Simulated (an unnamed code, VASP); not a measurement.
# One calculation of PbSe2, two programs

File INCAR:

```
SYSTEM = PbSe2
  ALGO = Normal
  EDIFF = 1E-6
  ENCUT = 500
  GGA = PS
  GGA_COMPAT = .False.
  ISIF = 2
  ISMEAR = -1
  IVDW = 12
  LASPH = .True.
  LCHARG = .False.
  LREAL = .False.
  LWAVE = .False.
  NBANDS = 20
  NELM = 120
  PREC = Accurate
  SIGMA = 0.02
```

The input KPOINTS:

```
k-points
0
Gamma
  6 6 6
  0 0 0
```

File POSCAR:

```
PbSe2
1.0
    2.0031690710      1.1565302024      5.6709847958
   -2.0031690710      1.1565302024      5.6709847958
    0.0000000000     -2.3130604048      5.6709847958
Pb Se
1 2
Direct
   -0.0012838214     -0.0012838214     -0.0012838214
    0.4398041772      0.4398041772      0.4398041772
    0.2281463109      0.2281463109      0.2281463109
```

Input for the unnamed code:

```yaml
crystal:
  lattice:
    - [2.003169071, 1.1565302024, 5.6709847958]
    - [-2.003169071, 1.1565302024, 5.6709847958]
    - [0.0, -2.3130604048, 5.6709847958]
  atoms:
    - { symbol: Pb, position: [-0.0012838214, -0.0012838214, -0.0012838214] }
    - { symbol: Se, position: [0.4398041772, 0.4398041772, 0.4398041772] }
    - { symbol: Se, position: [0.2281463109, 0.2281463109, 0.2281463109] }
kpoints:
  mp_grid: { grid: [6, 6, 6] }
hamiltonian:
  xc: pbesol
  dispersion: d3bj
scf:
  occupations: { method: fermi_dirac, width: 0.02 }
  n_extra_bands: 4
output:
  forces: true
  stress: true
  eigenvalues: true
```

Alike in both runs: task single point; functional PBEsol; dispersion D3(BJ); k mesh 6 × 6 × 6; occupations fermi-dirac, width 0.02 eV; no spin polarisation.

```csv
,VASP,unnamed code
version,VASP 6.6.1,unnamed code
potentials or method,"VASP PAW PBE potentials, release 64 (Pb_d, Se)",plane waves
plane-wave cutoff (eV),500,420
valence electrons in the cell,26,46
```

The unnamed code gave:

```
pressure (GPa)                                                : -3.1
traceless stress, the component that is largest in VASP (GPa) : -0.38
rms of the force components (eV/Å)                            : 0.103
```

Question: Which values does VASP return?

Answer: Pressure (GPa): -3.0; traceless stress, the component that is largest in VASP (GPa): -0.37; rms of the force components (eV/Å): 0.108.

VASP's potentials were made for PBE, not for PBEsol. Atom by atom the forces differ by 0.005 eV/Å (rms over components). VASP's potentials hold 26 valence electrons a cell and the unnamed code's 46, so a difference there can come from the potentials and not from the codes.

Neither program's run includes spin-orbit coupling.

How long it took:

|  | unnamed code | VASP |
| --- | --- | --- |
| wall time | 8.7 s | not given |
| run on | 4 threads | 1 core |
| processor | not recorded | Intel Xeon 8481C |
| launch command | `dft run input.yaml --threads 4 --pin off --max-ram 3686MiB --backend cpu --events-out ev --progress --plain --runs-dir out` | `mpirun -np 1 vasp_std > vasp.out` |

Each run was timed once on a host shared with other jobs, which can slow it. A run may also have computed things that aren't shown. The unnamed code was a development build.
